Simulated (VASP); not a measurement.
Set up this calculation in VASP 6.6.1, as the native input.

```
Task                   : single point
Functional             : LDA
Potentials or basis    : VASP PAW PBE potentials, release 64 (Yb)
Cutoff                 : 520 eV
k mesh                 : 17 × 17 × 9
Occupations            : fermi-dirac, width 0.1 eV
Spin                   : no spin polarisation
Dipole correction      : no
Further INCAR settings : ALGO = Normal; EDIFF = 1e-06; NBANDS = 31
```

The structure of Yb lies in POSCAR:

```
Yb
1.0
    3.4598253802      0.0000000000      0.0000000000
   -1.7299126901      2.9962966719      0.0000000000
    0.0000000000      0.0000000000      5.6790162826
Yb
2
Direct
    0.3333333333      0.6666666667      0.2500000000
    0.6666666667      0.3333333333      0.7500000000
```

This isn't the form of Yb at room conditions, which is fcc.

The input as run:

INCAR

```
SYSTEM = Yb
  PREC = Accurate
  ENCUT = 520
  EDIFF = 1E-6
  ISMEAR = -1
  SIGMA = 0.1
  LREAL = .FALSE.
  LASPH = .TRUE.
  NELM = 100
  ALGO = Normal
  ISIF = 2
  LWAVE = .FALSE.
  LCHARG = .FALSE.
  GGA = CA
  NBANDS = 31
```

KPOINTS

```
regular mesh
0
G
  17 17 9
  0 0 0
```

Potentials or basis: VASP PAW PBE potentials, release 64 (Yb).

Run with:

```sh
$ cat potpaw_PBE.64/Yb/POTCAR > POTCAR
$ mpirun -np 1 vasp_std > vasp.out
```

It gave:

| Property | Result |
| --- | --- |
| Pressure | 0.9 GPa |
| Band gap on the k mesh | zero (bands 24 and 25 overlap by 0.28 eV) |

Caveat: the PAW data sets were made with another functional, which shifts forces and pressure a little; spin-orbit coupling is left out, which moves the levels of the heavy elements.

Wall time 18 min on 1 thread of Intel Xeon 8259CL, on a shared host, peak memory 0.37 GiB.
